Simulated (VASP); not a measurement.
Write the native input for VASP 6.6.1 that does the following.

| Property | Result |
| --- | --- |
| Task | single point |
| Functional | LDA |
| Potentials or basis | VASP PAW LDA potentials, release 64 (Si, C) |
| Cutoff | 520 eV |
| k mesh | 12 × 12 × 1 |
| Occupations | gaussian, width 0.04 eV |
| Spin | no spin polarisation |
| Dipole correction | yes |
| Further INCAR settings | ALGO = Normal; EDIFF = 1e-06; NBANDS = 11; NELMDL = -8 |

The structure of SiC (l.b) lies in POSCAR:

```
SiC
1.0
    3.1101525715      0.0000000000      0.0000000000
   -1.5550762857      2.6934711365      0.0000000000
    0.0000000000      0.0000000000     18.0000000000
Si C
1 1
Direct
    0.0000000000      0.0000000000      0.6074550827
    0.6666666667      0.3333333333      0.6077715687
```

One way to write it, as run:

INCAR

```
SYSTEM = SiC
PREC = Accurate
ENCUT = 520
EDIFF = 1E-6
ISMEAR = 0
SIGMA = 0.04
LREAL = .False.
LASPH = .True.
NELM = 120
ALGO = Normal
ISIF = 2
LWAVE = .False.
LCHARG = .True.
LDIPOL = .True.
IDIPOL = 3
DIPOL = 0.5 0.5 0.608
GGA = CA
LELF = .True.
LVHAR = .True.
LVACPOTAV = .True.
NBANDS = 11
GGA_COMPAT = .False.
NELMDL = -8
```

KPOINTS

```
regular mesh
0
Gamma
  12 12 1
  0 0 0
```

Potentials or basis: VASP PAW LDA potentials, release 64 (Si, C).

The run is started by

```sh
$ cat potpaw_LDA.64/Si/POTCAR potpaw_LDA.64/C/POTCAR > POTCAR
$ mpirun -np 1 vasp_std > vasp.out
```

It gave:

The largest force is 0.036 eV/Å. The band gap on the k mesh is 2.44 eV, indirect (least direct gap 2.45 eV).

Wall time 21 s on 1 thread of Intel(R) Xeon(R) 6975P-C (Granite Rapids), on a shared host, peak memory 0.22 GiB.
